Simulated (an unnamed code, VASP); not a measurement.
# Two plane-wave programs on Ca3B

```
Ca B
1.0
     9.08808    0.00000    0.00000
    -4.54404    7.87050    0.00000
     0.00000    0.00000    3.76624
Ca B
6 2
Cartesian
  4.5440 4.5438 0.9416
  -1.6630 6.2071 2.8247
  2.8810 1.6634 0.9416
  0.0000 3.3267 2.8247
  6.2071 1.6634 0.9416
  1.6630 6.2071 2.8247
  0.0000 5.2470 0.9416
  4.5440 2.6235 2.8247
```

Alike in both runs: functional PBE; k mesh 6 × 6 × 10; occupations gaussian, width 0.1 eV; no spin polarisation.

The unnamed code relaxed the structure, and its values are those at the end. VASP's run is a single point on that final structure, the one shown.

|  | VASP | unnamed code |
| --- | --- | --- |
| version | VASP 6.6.1 | unnamed code |
| potentials or method | VASP PAW PBE potentials, release 64 (Ca_sv, B) | scalar-relativistic, plane waves, PAW |
| plane-wave cutoff (eV) | 520 | 420 |
| valence electrons in the cell | 66 | 66 |

```csv
,VASP,unnamed code,unnamed code less VASP
gap on the k mesh at the Fermi level (eV),none,none,-
pressure (GPa),0.0,0.0,-0.06
rms of the force components (eV/Å),0.005,0.002,-0.0035
```

A gap of «none» marks a metal or a gap that the smearing closes.

Run times:

- unnamed code: 114 s of wall time on 1 thread of an Arm Neoverse V2, started by `dft run input.yaml --threads 1 --pin off --max-ram 2560MiB --backend cpu --events-out ev --progress --plain --runs-dir out`.

Each run was timed once on a shared host, so it is rough. The unnamed code's time covers its whole relaxation, of 4 steps. The unnamed code was a development build.
